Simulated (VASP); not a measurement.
# Y3NiGe2F3 (P-62m) in VASP: further runs, part 2 of 2

VASP 6.6.1. Earlier steps stand in the parts before.

## (3) Single point, revPBE

Input file INCAR:

```
SYSTEM = Y3NiGe2F3
PREC = Accurate ; ENCUT = 520
EDIFF = 1E-6 ; ISMEAR = 0
SIGMA = 0.0531 ; LREAL = .False.
LASPH = .True. ; NELM = 80
ALGO = Normal ; ISIF = 2
LWAVE = .False. ; LCHARG = .False.
GGA = RE ; NBANDS = 56
```

Input file KPOINTS:

```
Automatic mesh
0
Gamma
  3 3 5
  0 0 0
```

Input file POSCAR:

```
Y3NiGe2F3
1.0
    3.4204110000      5.9243240000      0.0000000000
   -3.4204110000      5.9243240000      0.0000000000
    0.0000000000      0.0000000000      4.0923240000
F Y Ge Ni
3 3 2 1
Direct
    0.2268000000      0.7732000000      0.5000000000
    0.7732000000      0.0000000000      0.5000000000
    0.0000000000      0.2268000000      0.5000000000
    0.5963000000      0.4037000000      0.0000000000
    0.4037000000      0.0000000000      0.0000000000
    0.0000000000      0.5963000000      0.0000000000
    0.3333300000      0.3333400000      0.5000000000
    0.6666700000      0.6666600000      0.5000000000
    0.0000000000      0.0000000000      0.0000000000
```

Potentials or basis: VASP PAW PBE potentials, release 64 (F, Y_sv, Ge_d, Ni).

Run with:

```bash
$ cat potpaw_PBE.64/F/POTCAR potpaw_PBE.64/Y_sv/POTCAR potpaw_PBE.64/Ge_d/POTCAR potpaw_PBE.64/Ni/POTCAR > POTCAR
$ mpirun -np 1 vasp_std > vasp.out
```

OUTCAR:

```text
SYSTEM = Y3NiGe2F3
   PREC = Accurate
   ENCUT = 520
   EDIFF = 1E-6
   ISMEAR = 0
   LREAL = .False.
   LASPH = .True.
   NELM = 80
   ISIF = 2
   GGA = RE

 ion  position               nearest neighbor table
   1  0.227  0.773  0.500-
   2  0.773  0.000  0.500-
   3  0.000  0.227  0.500-
   4  0.596  0.404  0.000-   9 2.76   8 2.92   8 2.92   7 2.92   7 2.92   6 3.61   5 3.61   5 3.61
                             6 3.61
   5  0.404  0.000  0.000-   9 2.76   7 2.92   7 2.92   8 2.92   8 2.92   4 3.61   4 3.61   6 3.61
                             6 3.61
   6  0.000  0.596  0.000-   9 2.76   7 2.92   7 2.92   8 2.92   8 2.92   4 3.61   4 3.61   5 3.61
                             5 3.61
   7  0.333  0.333  0.500-   6 2.92   6 2.92   4 2.92   4 2.92   5 2.92   5 2.92
   8  0.667  0.667  0.500-   4 2.92   4 2.92   6 2.92   6 2.92   5 2.92   5 2.92
   9  0.000  0.000  0.000-   5 2.76   6 2.76   4 2.76

  LATTYP: Found a hexagonal cell.
 ALAT       =     6.8408205842
 C/A-ratio  =     0.5982212148

  Lattice vectors:

 A1 = (   3.4204110000,  -5.9243240000,   0.0000000000)
 A2 = (   3.4204110000,   5.9243240000,   0.0000000000)
 A3 = (   0.0000000000,   0.0000000000,   4.0923240000)

Analysis of symmetry for initial positions (statically):
=====================================================================
 Subroutine PRICEL returns:
 Original cell was already a primitive cell.

 Routine SETGRP: Setting up the symmetry group for a
 hexagonal supercell.

 Subroutine GETGRP returns: Found  4 space group operations
 (whereof  4 operations were pure point group operations)
 out of a pool of 24 trial point group operations.

The static configuration has the point symmetry C_2v.

Analysis of symmetry for dynamics (positions and initial velocities):
=====================================================================
 Subroutine PRICEL returns:
 Original cell was already a primitive cell.

 Routine SETGRP: Setting up the symmetry group for a
 hexagonal supercell.

 Subroutine GETGRP returns: Found  4 space group operations
 (whereof  4 operations were pure point group operations)
 out of a pool of 24 trial point group operations.

The dynamic configuration has the point symmetry C_2v.

 Subroutine INISYM returns: Found  4 space group operations
 (whereof  4 operations are pure point group operations),
 and found     1 'primitive' translations

----------------------------------------------------------------------------------------

                                     Primitive cell

  volume of cell :     165.8506

  direct lattice vectors                    reciprocal lattice vectors
     3.420411000  5.924324000  0.000000000     0.146181263  0.084397815  0.000000000
    -3.420411000  5.924324000  0.000000000    -0.146181263  0.084397815  0.000000000
     0.000000000  0.000000000  4.092324000     0.000000000  0.000000000  0.244359928

  length of vectors
     6.840820584  6.840820584  4.092324000     0.168795595  0.168795595  0.244359928

  position of ions in fractional coordinates (direct lattice)
     0.226800000  0.773200000  0.500000000
     0.773200000  1.000000000  0.500000000
     1.000000000  0.226800000  0.500000000
     0.596300000  0.403700000  0.000000000
[... 56 lines left out ...]
  0.000000  0.333333  0.400000      4.000000
 -0.333333  0.333333  0.400000      4.000000
   k-points           NKPTS =     12   k-points in BZ     NKDIM =     12   number of bands    NBANDS=     56
   number of dos      NEDOS =    301   number of ions     NIONS =      9
   total plane-waves  NPLWV =  87480
   dimension x,y,z NGX =    54 NGY =   54 NGZ =   30
   dimension x,y,z NGXF=   108 NGYF=  108 NGZF=   60
   ions per type =               3   3   2   1
   NGX,Y,Z   is equivalent  to a cutoff of  13.12, 13.12, 12.19 a.u.
   NGXF,Y,Z  is equivalent  to a cutoff of  26.25, 26.25, 24.37 a.u.
 SYSTEM =  Y3NiGe2F3
   PREC   = accura    normal or accurate (medium, high low for compatibility)
   ISTART =      0    job   : 0-new  1-cont  2-samecut
   ICHARG =      2    charge: 1-file 2-atom 10-const
   ISPIN  =      1    spin polarized calculation?
   LNONCOLLINEAR =      F non collinear calculations
   LSORBIT =      F    spin-orbit coupling
   LASPH  =      T    aspherical Exc in radial PAW
   ENCUT  =  520.0 eV  38.22 Ry    6.18 a.u.  12.72 12.72  7.61*2*pi/ulx,y,z
   NELM   =     80;   NELMIN=  2; NELMDL= -5     # of ELM steps
   EDIFF  = 0.1E-05   stopping-criterion for ELM
   LREAL  =      F    real-space projection
   EDIFFG = 0.1E-04   stopping-criterion for IOM
   NSW    =      0    number of steps for IOM
   IBRION =     -1    ionic relax: 0-MD 1-quasi-New 2-CG
   NFREE  =      0    steps in history (QN), initial steepest desc. (CG)
   ISIF   =      2    stress and relaxation
   ISYM   =      2    0-nonsym 1-usesym 2-fastsym
   POTIM  = 0.5000    time-step for ionic-motion
   TEBEG  =    0.0;   TEEND  =   0.0 temperature during run
   PSTRESS=    0.0 pullay stress
   NELECT =      92.0000    total number of electrons
   NUPDOWN=      -1.0000    fix difference up-down
   EMIN   =  10.00;   EMAX   =-10.00  energy-range for DOS
   EFERMI =   0.00;   METHOD = LEGACY
   ISMEAR =     0;   SIGMA  =   0.05  broadening in eV -4-tet -1-fermi 0-gaus
   EFERMI_NEDOS =   21; number of points for ismear=-14 and -15
   IALGO  =     38    algorithm
   IMIX   =      4    mixing-type and parameters
     AMIX     =   0.40;   BMIX     =  1.00
     AMIX_MAG =   1.60;   BMIX_MAG =  1.00
  volume/ion in A,a.u.               =      18.43       124.36
  Fermi-wavevector in a.u.,A,eV,Ry     =   1.345133  2.541932 24.618130  1.809381
  Thomas-Fermi vector in A             =   2.473070
   LORBIT       =      0    0 simple, 1 ext, 2 COOP (PROOUT), +10 PAW based schemes
   GGA     = RE    functional components
   LHFCALC =     F    Hartree Fock is set to
   AEXX    =    0.0000 exact exchange contribution
   IVDW    =     0    specifies the selected vdW correction
   LEPSILON=     F    determine dielectric tensor
   LRPA    =     F    only Hartree local field effects (RPA)
 non-spin polarized calculation
 Gauss-broadening in eV      SIGMA  =   0.05
  energy-cutoff  :      520.00
  volume of cell :      165.85
 maximum number of plane-waves:      4497
 NGX is ok and might be reduce to    54

 number of electron      92.0000016 magnetization

 Free energy of the ion-electron system (eV)
  ---------------------------------------------------
  ext. energy  EPLUGINS =         0.00000000
  ---------------------------------------------------
  free energy    TOTEN  =       -44.32050760 eV

  energy without entropy =      -44.30858070  energy(sigma->0) =      -44.31454415

 E-fermi :   4.3679     XC(G=0): -10.2191

 val. band max:        4.3531366273   @ k =   0.3333   0.0000   0.4000
 cond. band min:       4.3783643565   @ k =  -0.3333   0.3333   0.0000
 fundamental gap:      0.0252277292
 Fermi energy:         4.3679027685

 k-point     1 :       0.0000    0.0000    0.0000
  band No.  band energies     occupation
      1     -38.6380      2.00000
      2     -38.6062      2.00000
      3     -38.6061      2.00000
      4     -19.6004      2.00000
      5     -19.6004      2.00000
      6     -19.5908      2.00000
[... 697 lines left out ...]
     55       7.2466      0.00000
     56       7.7077      0.00000

------------------------ aborting loop because EDIFF is reached ----------------------------------------

  FORCE on cell =-STRESS in cart. coord.  units (eV):
  Direction    XX          YY          ZZ          XY          YZ          ZX
  --------------------------------------------------------------------------------------
  -------------------------------------------------------------------------------------
  Total        6.9916606      6.9916476     -4.1571805     -0.0000079      0.0000000      0.0000000
  in kB       67.5419846     67.5418594    -40.1598760     -0.0000761      0.0000000      0.0000000
  external PRESSURE =      31.6413227 kB  Pullay stress =       0.0000000 kB

 VOLUME and BASIS-vectors are now :
 -----------------------------------------------------------------------------
  energy-cutoff  :      520.00
  volume of cell :      165.85
      direct lattice vectors                 reciprocal lattice vectors
     3.420411000  5.924324000  0.000000000     0.146181263  0.084397815  0.000000000
    -3.420411000  5.924324000  0.000000000    -0.146181263  0.084397815  0.000000000
     0.000000000  0.000000000  4.092324000     0.000000000  0.000000000  0.244359928

 POSITION                                       TOTAL-FORCE (eV/Angst)
 -----------------------------------------------------------------------------------
     -1.86891      5.92432      2.04616        -0.310031      0.000045      0.000000
      2.64466      4.58069      2.04616         0.154998      0.268464      0.000000
     -0.77575      1.34364      2.04616         0.155055     -0.268472      0.000000
      0.65877      5.92432      0.00000         0.855105     -0.000101      0.000000
      1.38082      2.39165      0.00000        -0.427452     -0.740368      0.000000
     -2.03959      3.53267      0.00000        -0.427641      0.740492      0.000000
     -0.00003      3.94957      2.04616         0.000027     -0.000065      0.000000
      0.00003      7.89908      2.04616        -0.000070     -0.000010      0.000000
      0.00000      0.00000      0.00000         0.000009      0.000016      0.000000
 -----------------------------------------------------------------------------------
    total drift:                               -0.000033      0.000031      0.000000

  FREE ENERGIE OF THE ION-ELECTRON SYSTEM (eV)
  ---------------------------------------------------
  free  energy   TOTEN  =       -44.3205075964 eV

  energy  without entropy=      -44.3085806991  energy(sigma->0) =      -44.31454415
```

Wall time 5 min (1 thread of Intel Xeon Platinum 8488C (Sapphire Rapids), shared host); peak memory 0.35 GiB.

Results:

```
Free energy            : -44.3205 eV
Pressure               : 3.2 GPa
Largest force          : 0.855 eV/Å
Band gap on the k mesh : zero (bands 46 and 47 overlap by 0.36 eV)
```

Forces in eV/Å, atoms in the order of the input:
```
F   -0.310  0.000  0.000
F    0.155  0.268  0.000
F    0.155 -0.268  0.000
Y    0.855  0.000  0.000
Y   -0.427 -0.740  0.000
Y   -0.428  0.740  0.000
Ge   0.000  0.000  0.000
Ge   0.000  0.000  0.000
Ni   0.000  0.000  0.000
```

Levels at points of the mesh, in eV from the Fermi level:
```
           k point  band 42  band 43  band 44  band 45  band 46  band 47  band 48  band 49  band 50  band 51
(0.00, 0.00, 0.00)    -1.35    -0.80    -0.80    -0.35    -0.12     0.17     0.65     0.65     0.95     0.95
```

Caveat: the stress differs along the axes, from -4 to 7 GPa; the PAW data sets were made with another functional, which shifts forces and pressure a little; the run has no spin polarisation. With open d or f shells a metallic result of revPBE can be an artefact of self-interaction; +U or a hybrid may open a gap.

## (4) Single point, PBE

Input file INCAR:

```
PREC = Accurate ; ENCUT = 520
EDIFF = 1E-7 ; ISMEAR = 0
SIGMA = 0.0531 ; LREAL = F
LASPH = T ; NELM = 100
ALGO = Normal ; ISIF = 2
LWAVE = F ; LCHARG = T
GGA = PE ; LELF = T
LVHAR = T ; NBANDS = 56
```

Input file KPOINTS:

```
regular mesh
0
Gamma
  3 3 5
```

POSCAR is that of step 3.

Run with:

```bash
$ cat potpaw_PBE.64/F/POTCAR potpaw_PBE.64/Y_sv/POTCAR potpaw_PBE.64/Ge_d/POTCAR potpaw_PBE.64/Ni/POTCAR > POTCAR
$ mpirun -np 1 vasp_std > vasp.out
```

Wall time 4.9 min (1 thread of Intel Xeon Platinum 8488C (Sapphire Rapids), shared host); peak memory 0.34 GiB.

It converged, with:

```
Free energy            : -47.0250 eV
Pressure               : 1.2 GPa
Largest force          : 0.896 eV/Å
Band gap on the k mesh : zero (bands 46 and 47 overlap by 0.37 eV)
```

Forces in eV/Å, atoms in the order of the input:
```
F   -0.302  0.000  0.000
F    0.151  0.262  0.000
F    0.151 -0.262  0.000
Y    0.896  0.000  0.000
Y   -0.448 -0.776  0.000
Y   -0.448  0.776  0.000
Ge   0.000  0.000  0.000
Ge   0.000  0.000  0.000
Ni   0.000  0.000  0.000
```

Stress tensor (GPa, compression positive):
```
 4.64  0.00  0.00
 0.00  4.64  0.00
 0.00  0.00 -5.69
```

Levels at points of the mesh, in eV from the Fermi level:
```
           k point  band 44  band 45  band 46  band 47  band 48  band 49
(0.00, 0.00, 0.00)    -0.77    -0.35    -0.13     0.18     0.64     0.64
```

Caveat: the stress differs along the axes, from -6 to 5 GPa; the run has no spin polarisation.

The gap in the log of VASP goes by the Fermi energy; the results here count the filled bands.